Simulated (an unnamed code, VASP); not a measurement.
AlB2N3: VASP beside the unnamed code

```
Al B N
1.0
     3.62354    0.00000    0.00000
    -1.81177    3.13807    0.00000
     0.00000    0.00000    4.20284
Al B N
1 2 3
Direct
  0.00000 0.00000 0.00000
  0.00000 0.00000 0.50000
  0.66667 0.33333 0.50000
  0.33333 0.66667 0.00000
  0.66667 0.33333 0.00000
  0.33333 0.66667 0.50000
```

Alike in both runs: functional PBE; k mesh 12 × 12 × 10; occupations gaussian, width 0.1 eV; no spin polarisation.

The unnamed code relaxed the structure, and its values are those at the end. VASP's run is a single point on that final structure, the one shown.

```csv
,VASP,unnamed code
version,VASP 6.6.1,unnamed code
potentials or method,"VASP PAW PBE potentials, release 64 (Al, B, N)","scalar-relativistic, plane waves, PAW"
plane-wave cutoff (eV),520,420
valence electrons in the cell,24,24
```

|  | VASP | unnamed code | unnamed code less VASP |
| --- | --- | --- | --- |
| gap on the k mesh at the Fermi level (eV) | none | none | - |
| pressure (GPa) | -0.1 | 0.0 | +0.14 |

A gap of «none» marks a metal or a gap that the smearing closes.

Cost of the runs:

- unnamed code: 82 s of wall time on 1 thread of an Arm Neoverse V2, started by `dft run input.yaml --threads 1 --pin off --max-ram 2560MiB --backend cpu --events-out ev --progress --plain --runs-dir out`.

Each run was timed once on a host shared with other jobs, which can slow it. The unnamed code's time covers its whole relaxation, of 7 steps. The unnamed code was a development build. These times show the scale of the cost.
